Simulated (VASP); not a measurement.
Here is a VASP 6.6.1 calculation.

Contents of INCAR:

```
ALGO = Normal ; EDIFF = 1E-6
ENCUT = 700 ; GGA = PE
GGA_COMPAT = False ; ISIF = 2
ISMEAR = 0 ; LASPH = True
LCHARG = False ; LREAL = False
LWAVE = False ; NBANDS = 18
NELM = 120 ; PREC = Accurate
SIGMA = 0.1
```

File KPOINTS:

```
k-points
0
Gamma
  20 20 20
```

File POSCAR:

```
OsO
1.0
    0.0000000000      2.3193374499      2.3193374499
    2.3193374499      0.0000000000      2.3193374499
    2.3193374499      2.3193374499      0.0000000000
Os O
1 1
Direct
    0.0000000000      0.0000000000      0.0000000000
    0.2500000000      0.2500000000      0.2500000000
```

Potentials or basis: VASP PAW PBE potentials, release 64 (Os_sv_GW, O).

The run is started by

```sh
$ cat potpaw_PBE.64/Os_sv_GW/POTCAR potpaw_PBE.64/O/POTCAR > POTCAR
$ mpirun -np 1 vasp_std > vasp.out
```

What does it give for the band gap on the k mesh?

Zero (bands 11 and 12 overlap by 0.13 eV).

Predict the pressure.

0.4 GPa.

Caveat: spin-orbit coupling is left out, which moves the levels of the heavy elements.

The PBE single point behind this (2 atoms in its input) took 3.1 min of wall time on one MPI rank of AMD EPYC 7R43 (Zen 3). The host was shared with other jobs.
